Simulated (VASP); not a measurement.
# C (P6_3/mmc) in VASP: a series of runs

The runs below take C through single point, with LDA.

All numbers are computed with VASP 6.6.1; they aren't measurements. Logs are shortened: lines on timing, memory, paths and dates and some standing lists are left out, and cuts for length are marked.

## (1) The cell of the first run

Symmetry: P6_3/mmc, No. 194, hexagonal system. Conventional cell: a = 1.590 Å, b = 1.590 Å, c = 4.398 Å, α = 90.00°, β = 90.00°, γ = 120.00°. Within 2.1 Å of C (site symmetry -6m2) lie 6 C at 1.59 Å.

## (2) Single point, LDA

INCAR

```
SYSTEM = C
ALGO = Normal ; EDIFF = 1E-6
ENCUT = 600 ; GGA_COMPAT = .False.
ISIF = 2 ; ISMEAR = -1
LASPH = .True. ; LCHARG = .False.
LREAL = .False. ; LWAVE = .False.
NBANDS = 11 ; NELM = 120
PREC = Accurate ; SIGMA = 0.1
```

KPOINTS

```
k-points
0
Gamma
  23 23 13
  0 0 0
```

POSCAR

```
C
1.0
    1.5896246577      0.0000000000      0.0000000000
   -0.7948123289      1.3766553361      0.0000000000
    0.0000000000      0.0000000000      4.3975668056
C
2
Direct
    0.3333333333      0.6666666667      0.2500000000
    0.6666666667      0.3333333333      0.7500000000
```

Potentials or basis: VASP PAW LDA potentials, release 64 (C).

Run with:

```console
$ cat potpaw_LDA.64/C/POTCAR > POTCAR
$ mpirun -np 1 vasp_std > vasp.out
```

OUTCAR:

```text
SYSTEM = C
   EDIFF = 1E-6
   ENCUT = 600
   ISIF = 2
   ISMEAR = -1
   LASPH = .True.
   LREAL = .False.
   NELM = 120
   PREC = Accurate

 ion  position               nearest neighbor table
   1  0.333  0.667  0.250-
   2  0.667  0.333  0.750-

  LATTYP: Found a hexagonal cell.
 ALAT       =     1.5896246577
 C/A-ratio  =     2.7664183393

  Lattice vectors:

 A1 = (   1.5896246577,   0.0000000000,   0.0000000000)
 A2 = (  -0.7948123289,   1.3766553361,   0.0000000000)
 A3 = (   0.0000000000,   0.0000000000,   4.3975668056)

Analysis of symmetry for initial positions (statically):
=====================================================================
 Subroutine PRICEL returns:
 Original cell was already a primitive cell.

 Routine SETGRP: Setting up the symmetry group for a
 hexagonal supercell.

 Subroutine GETGRP returns: Found 24 space group operations
 (whereof 12 operations were pure point group operations)
 out of a pool of 24 trial point group operations.

The static configuration has the point symmetry D_3d.
 The point group associated with its full space group is D_6h.

Analysis of symmetry for dynamics (positions and initial velocities):
=====================================================================
 Subroutine PRICEL returns:
 Original cell was already a primitive cell.

 Routine SETGRP: Setting up the symmetry group for a
 hexagonal supercell.

 Subroutine GETGRP returns: Found 24 space group operations
 (whereof 12 operations were pure point group operations)
 out of a pool of 24 trial point group operations.

The dynamic configuration has the point symmetry D_3d.
 The point group associated with its full space group is D_6h.

 Subroutine INISYM returns: Found 24 space group operations
 (whereof 12 operations are pure point group operations),
 and found     1 'primitive' translations

----------------------------------------------------------------------------------------

                                     Primitive cell

  volume of cell :       9.6235

  direct lattice vectors                    reciprocal lattice vectors
     1.589624658  0.000000000  0.000000000     0.629079321  0.363199115  0.000000000
    -0.794812329  1.376655336  0.000000000     0.000000000  0.726398230  0.000000000
     0.000000000  0.000000000  4.397566806     0.000000000  0.000000000  0.227398478

  length of vectors
     1.589624658  1.589624658  4.397566806     0.726398230  0.726398230  0.227398478

  position of ions in fractional coordinates (direct lattice)
     0.333333333  0.666666667  0.250000000
     0.666666667  0.333333333  0.750000000

  ion indices of the primitive-cell ions
   primitive index   ion index
                 1           1
                 2           2

----------------------------------------------------------------------------------------

 KPOINTS: k-points

Automatic generation of k-mesh.
 Grid dimensions read from file:
 generate k-points for:   23   23   13

 Generating k-lattice:

  Cartesian coordinates                     Fractional coordinates (reciprocal lattice)
     0.027351275  0.015791266  0.000000000     0.043478261 -0.000000000  0.000000000
     0.000000000  0.031582532  0.000000000     0.000000000  0.043478261  0.000000000
     0.000000000  0.000000000  0.017492191     0.000000000  0.000000000  0.076923077

  Length of vectors
     0.031582532  0.031582532  0.017492191

  Shift w.r.t. Gamma in fractional coordinates (k-lattice)
     0.000000000  0.000000000  0.000000000

 Subroutine IBZKPT returns following result:
 ===========================================

 Found    392 irreducible k-points:

 Following reciprocal coordinates:
            Coordinates               Weight
  0.000000  0.000000  0.000000      1.000000
  0.043478  0.000000  0.000000      6.000000
  0.086957  0.000000  0.000000      6.000000
  0.130435 -0.000000  0.000000      6.000000
  0.173913  0.000000  0.000000      6.000000
  0.217391  0.000000  0.000000      6.000000
[... 16 lines left out ...]
  0.478261  0.043478  0.000000      6.000000
  0.086957  0.086957  0.000000      6.000000
 [... further k-points ...]
   k-points           NKPTS =    392   k-points in BZ     NKDIM =    392   number of bands    NBANDS=     11
   number of dos      NEDOS =    301   number of ions     NIONS =      2
   total plane-waves  NPLWV =   7056
   dimension x,y,z NGX =    14 NGY =   14 NGZ =   36
   dimension x,y,z NGXF=    28 NGYF=   28 NGZF=   72
   ions per type =               2
   NGX,Y,Z   is equivalent  to a cutoff of  14.64, 14.64, 13.61 a.u.
   NGXF,Y,Z  is equivalent  to a cutoff of  29.28, 29.28, 27.22 a.u.
 SYSTEM =  C
   PREC   = accura    normal or accurate (medium, high low for compatibility)
   ISTART =      0    job   : 0-new  1-cont  2-samecut
   ICHARG =      2    charge: 1-file 2-atom 10-const
   ISPIN  =      1    spin polarized calculation?
   LNONCOLLINEAR =      F non collinear calculations
   LSORBIT =      F    spin-orbit coupling
   LASPH  =      T    aspherical Exc in radial PAW
   ENCUT  =  600.0 eV  44.10 Ry    6.64 a.u.   3.17  3.17  8.78*2*pi/ulx,y,z
   NELM   =    120;   NELMIN=  2; NELMDL= -5     # of ELM steps
   EDIFF  = 0.1E-05   stopping-criterion for ELM
   LREAL  =      F    real-space projection
   EDIFFG = 0.1E-04   stopping-criterion for IOM
   NSW    =      0    number of steps for IOM
   IBRION =     -1    ionic relax: 0-MD 1-quasi-New 2-CG
   NFREE  =      0    steps in history (QN), initial steepest desc. (CG)
   ISIF   =      2    stress and relaxation
   ISYM   =      2    0-nonsym 1-usesym 2-fastsym
   POTIM  = 0.5000    time-step for ionic-motion
   TEBEG  =    0.0;   TEEND  =   0.0 temperature during run
   PSTRESS=    0.0 pullay stress
   NELECT =       8.0000    total number of electrons
   NUPDOWN=      -1.0000    fix difference up-down
   EMIN   =  10.00;   EMAX   =-10.00  energy-range for DOS
   EFERMI =   0.00;   METHOD = LEGACY
   ISMEAR =    -1;   SIGMA  =   0.10  broadening in eV -4-tet -1-fermi 0-gaus
   EFERMI_NEDOS =   21; number of points for ismear=-14 and -15
   IALGO  =     38    algorithm
   IMIX   =      4    mixing-type and parameters
     AMIX     =   0.40;   BMIX     =  1.00
     AMIX_MAG =   1.60;   BMIX_MAG =  1.00
  volume/ion in A,a.u.               =       4.81        32.47
  Fermi-wavevector in a.u.,A,eV,Ry     =   1.539315  2.908883 32.238864  2.369490
  Thomas-Fermi vector in A             =   2.645560
   LORBIT       =      0    0 simple, 1 ext, 2 COOP (PROOUT), +10 PAW based schemes
   GGA     = CA    functional components
   LHFCALC =     F    Hartree Fock is set to
   AEXX    =    0.0000 exact exchange contribution
   IVDW    =     0    specifies the selected vdW correction
   LEPSILON=     F    determine dielectric tensor
   LRPA    =     F    only Hartree local field effects (RPA)
 non-spin polarized calculation
  energy-cutoff  :      600.00
  volume of cell :        9.62
 maximum number of plane-waves:       335
 NGX is ok and might be reduce to    14

 number of electron       8.0000000 magnetization

 Free energy of the ion-electron system (eV)
  ---------------------------------------------------
  ext. energy  EPLUGINS =         0.00000000
  ---------------------------------------------------
  free energy    TOTEN  =       -11.22091456 eV

  energy without entropy =      -11.20235928  energy(sigma->0) =      -11.21163692

 E-fermi :  14.1277     XC(G=0): -14.5406

 val. band max:       14.1253270988   @ k =   0.3913   0.0000   0.3077
 cond. band min:      14.1289927806   @ k =   0.3913   0.1304   0.1538
 fundamental gap:      0.0036656818
 Fermi energy:        14.1276710850

 k-point     1 :       0.0000    0.0000    0.0000
  band No.  band energies     occupation
      1     -12.1217      2.00000
      2      -8.5706      2.00000
      3      -1.3902      2.00000
      4       9.5725      2.00000
      5      23.5176      0.00000
      6      33.8741      0.00000
      7      33.8741      0.00000
      8      34.0708      0.00000
      9      34.0708      0.00000
     10      42.7307      0.00000
     11      57.0522      0.00000

 k-point     2 :       0.0435    0.0000    0.0000
  band No.  band energies     occupation
      1     -12.0093      2.00000
      2      -8.4720      2.00000
      3      -1.2484      2.00000
      4       9.6982      2.00000
      5      23.5583      0.00000
      6      33.4524      0.00000
      7      33.6205      0.00000
      8      33.8471      0.00000
      9      33.8607      0.00000
     10      42.7670      0.00000
     11      57.3071      0.00000

 k-point     3 :       0.0870    0.0000    0.0000
  band No.  band energies     occupation
      1     -11.6730      2.00000
      2      -8.1774      2.00000
      3      -0.8251      2.00000
      4      10.0733      2.00000
      5      23.6544      0.00000
      6      32.2341      0.00000
      7      32.9277      0.00000
      8      33.1648      0.00000
      9      33.2557      0.00000
     10      42.8512      0.00000
     11      57.5527      0.00000

 k-point     4 :       0.1304   -0.0000    0.0000
  band No.  band energies     occupation
      1     -11.1135      2.00000
      2      -7.6873      2.00000
      3      -0.1207      2.00000
      4      10.6920      2.00000
      5      23.7047      0.00000
      6      30.3196      0.00000
      7      31.9409      0.00000
      8      32.1233      0.00000
      9      32.3553      0.00000
     10      42.9230      0.00000
     11      55.2854      0.00000
[... 239 lines left out ...]
 k-point    22 :       0.4348    0.0435    0.0000
  band No.  band energies     occupation
      1      -0.9870      2.00000
      2       0.3925      2.00000
      3       9.4372      2.00000
      4      11.4061      2.00000
      5      12.9527      1.99998
      6      17.6667      0.00000
      7      24.9501      0.00000
      8      25.6458      0.00000
      9      28.7769      0.00000
     10      36.0479      0.00000
     11      38.3029      0.00000

 k-point    23 :       0.4783    0.0435    0.0000
  band No.  band energies     occupation
      1      -0.1609      2.00000
      2       0.5991      2.00000
      3       8.7389      2.00000
      4      10.6893      2.00000
      5      14.1880      0.70737
      6      17.0565      0.00000
      7      24.8434      0.00000
      8      25.5442      0.00000
      9      28.4446      0.00000
     10      35.3731      0.00000
     11      40.0713      0.00000

 k-point    24 :       0.0870    0.0870    0.0000
  band No.  band energies     occupation
      1     -10.7783      2.00000
      2      -7.3934      2.00000
      3       0.3009      2.00000
      4      11.0592      2.00000
      5      23.7263      0.00000
      6      29.8972      0.00000
      7      30.6614      0.00000
      8      31.0662      0.00000
      9      32.2275      0.00000
     10      42.9325      0.00000
     11      55.1483      0.00000

 [... further k-points ...]

------------------------ aborting loop because EDIFF is reached ----------------------------------------

  FORCE on cell =-STRESS in cart. coord.  units (eV):
  Direction    XX          YY          ZZ          XY          YZ          ZX
  --------------------------------------------------------------------------------------
  -------------------------------------------------------------------------------------
  Total        6.6433147      6.6433147      6.6005980     -0.0000000      0.0000000      0.0000000
  in kB     1106.0204259   1106.0204260   1098.9086832     -0.0000000      0.0000000      0.0000000
  external PRESSURE =    1103.6498451 kB  Pullay stress =       0.0000000 kB

 VOLUME and BASIS-vectors are now :
 -----------------------------------------------------------------------------
  energy-cutoff  :      600.00
  volume of cell :        9.62
      direct lattice vectors                 reciprocal lattice vectors
     1.589624658  0.000000000  0.000000000     0.629079321  0.363199115  0.000000000
    -0.794812329  1.376655336  0.000000000     0.000000000  0.726398230  0.000000000
     0.000000000  0.000000000  4.397566806     0.000000000  0.000000000  0.227398478

 POSITION                                       TOTAL-FORCE (eV/Angst)
 -----------------------------------------------------------------------------------
     -0.00000      0.91777      1.09939        -0.000000      0.000000      0.000000
      0.79481      0.45889      3.29818         0.000000     -0.000000      0.000000
 -----------------------------------------------------------------------------------
    total drift:                                0.000000     -0.000000      0.000000

  FREE ENERGIE OF THE ION-ELECTRON SYSTEM (eV)
  ---------------------------------------------------
  free  energy   TOTEN  =       -11.2209145591 eV

  energy  without entropy=      -11.2023592812  energy(sigma->0) =      -11.21163692
```

Wall time 58 s (1 thread of Intel Xeon (Emerald Rapids), shared host); peak memory 0.14 GiB.

What came out:

| Quantity | Value |
| --- | --- |
| Free energy | -11.2209 eV |
| Pressure | 110.4 GPa |
| Band gap on the k mesh | zero (bands 4 and 5 overlap by 4.42 eV) |

Levels at points of the mesh, in eV from the Fermi level:
```csv
k point,band 1,band 2,band 3,band 4,band 5,band 6,band 7,band 8
"(0.00, 0.00, 0.00)",-26.25,-22.70,-15.52,-4.56,9.39,19.75,19.75,19.94
```

Caveat: the cell stands under pressure.

## (3) Single point, LDA

INCAR

```
SYSTEM = C
PREC = Accurate
ENCUT = 600
EDIFF = 1E-6
ISMEAR = -1
SIGMA = 0.1
LREAL = .FALSE.
LASPH = .TRUE.
NELM = 120
ALGO = Normal
ISIF = 2
LWAVE = .FALSE.
LCHARG = .TRUE.
GGA = CA
LELF = .TRUE.
LVHAR = .TRUE.
NBANDS = 16
GGA_COMPAT = .FALSE.
```

KPOINTS

```
Automatic mesh
0
G
  16 16 5
  0 0 0
```

POSCAR

```
C
1.0
    2.3300178562      0.0000000000      0.0000000000
   -1.1650089281      2.0178546547      0.0000000000
    0.0000000000      0.0000000000      4.4956408883
C
4
Direct
    0.0000000000      0.0000000000      0.2500000000
    0.0000000000      0.0000000000      0.7500000000
    0.3333333333      0.6666666667      0.2500000000
    0.6666666667      0.3333333333      0.7500000000
```

Potentials or basis: VASP PAW LDA potentials, release 64 (C).

Run with:

```console
$ cat potpaw_LDA.64/C/POTCAR > POTCAR
$ mpirun -np 1 vasp_std > vasp.out
```

OUTCAR:

```text
SYSTEM = C
   PREC = Accurate
   ENCUT = 600
   EDIFF = 1E-6
   ISMEAR = -1
   LREAL = .FALSE.
   LASPH = .TRUE.
   NELM = 120
   ISIF = 2
   GGA = CA

 ion  position               nearest neighbor table
   1  0.000  0.000  0.250-   3 1.35   3 1.35   3 1.35
   2  0.000  0.000  0.750-   4 1.35   4 1.35   4 1.35
   3  0.333  0.667  0.250-   1 1.35   1 1.35   1 1.35
   4  0.667  0.333  0.750-   2 1.35   2 1.35   2 1.35

  LATTYP: Found a hexagonal cell.
 ALAT       =     2.3300178562
 C/A-ratio  =     1.9294448222

  Lattice vectors:

 A1 = (   2.3300178562,   0.0000000000,   0.0000000000)
 A2 = (  -1.1650089281,   2.0178546547,   0.0000000000)
 A3 = (   0.0000000000,   0.0000000000,   4.4956408883)

Analysis of symmetry for initial positions (statically):
=====================================================================
 Subroutine PRICEL returns:
 Original cell was already a primitive cell.

 Routine SETGRP: Setting up the symmetry group for a
 hexagonal supercell.

 Subroutine GETGRP returns: Found 24 space group operations
 (whereof 12 operations were pure point group operations)
[... 173 lines left out ...]
 cond. band min:      10.6682574323   @ k =   0.3125   0.3125   0.4000
 fundamental gap:      0.2955856676
 Fermi energy:        10.4086257036

 k-point     1 :       0.0000    0.0000    0.0000
  band No.  band energies     occupation
      1     -12.0720      2.00000
      2      -8.6136      2.00000
      3      -2.2949      2.00000
      4       7.2442      2.00000
      5       7.2442      2.00000
      6       7.5674      2.00000
[... 433 lines left out ...]
      3      -0.5407      2.00000
      4       0.6997      2.00000
      5       1.6698      2.00000
      6       2.4266      2.00000
[... 8 lines left out ...]
     15      27.3844      0.00000
     16      27.6596      0.00000

 [... further k-points ...]

------------------------ aborting loop because EDIFF is reached ----------------------------------------

  FORCE on cell =-STRESS in cart. coord.  units (eV):
  Direction    XX          YY          ZZ          XY          YZ          ZX
  --------------------------------------------------------------------------------------
  -------------------------------------------------------------------------------------
  Total       14.6395300     14.6395300     14.4523071      0.0000000     -0.0000000      0.0000000
  in kB     1109.6779926   1109.6779925   1095.4864770      0.0000000     -0.0000000      0.0000000
  external PRESSURE =    1104.9474874 kB  Pullay stress =       0.0000000 kB

 VOLUME and BASIS-vectors are now :
 -----------------------------------------------------------------------------
  energy-cutoff  :      600.00
  volume of cell :       21.14
      direct lattice vectors                 reciprocal lattice vectors
     2.330017856  0.000000000  0.000000000     0.429181260  0.247787916  0.000000000
    -1.165008928  2.017854655  0.000000000     0.000000000  0.495575832  0.000000000
     0.000000000  0.000000000  4.495640888     0.000000000  0.000000000  0.222437696

 POSITION                                       TOTAL-FORCE (eV/Angst)
 -----------------------------------------------------------------------------------
      0.00000      0.00000      1.12391         0.000000      0.000000      0.000000
      0.00000      0.00000      3.37173         0.000000     -0.000000      0.000000
     -0.00000      1.34524      1.12391         0.000000      0.000000     -0.000000
      1.16501      0.67262      3.37173        -0.000000     -0.000000     -0.000000
 -----------------------------------------------------------------------------------
    total drift:                               -0.000000      0.000000      0.000000

  FREE ENERGIE OF THE ION-ELECTRON SYSTEM (eV)
  ---------------------------------------------------
  free  energy   TOTEN  =       -37.9217691154 eV

  energy  without entropy=      -37.9165786983  energy(sigma->0) =      -37.91917391
```

It took 19 s on 1 thread of Intel Xeon 8481C, shared host; peak memory 0.14 GiB.

Results:

| Property | Result |
| --- | --- |
| Free energy | -37.9218 eV |
| Pressure | 110.5 GPa |
| Band gap on the k mesh | zero (bands 8 and 9 overlap by 0.75 eV) |

Stress tensor (GPa, compression positive):
```
110.97   0.00   0.00
  0.00 110.97   0.00
  0.00   0.00 109.55
```

Caveat: the cell stands under pressure.

The gap in the log of VASP goes by the Fermi energy; the results here count the filled bands.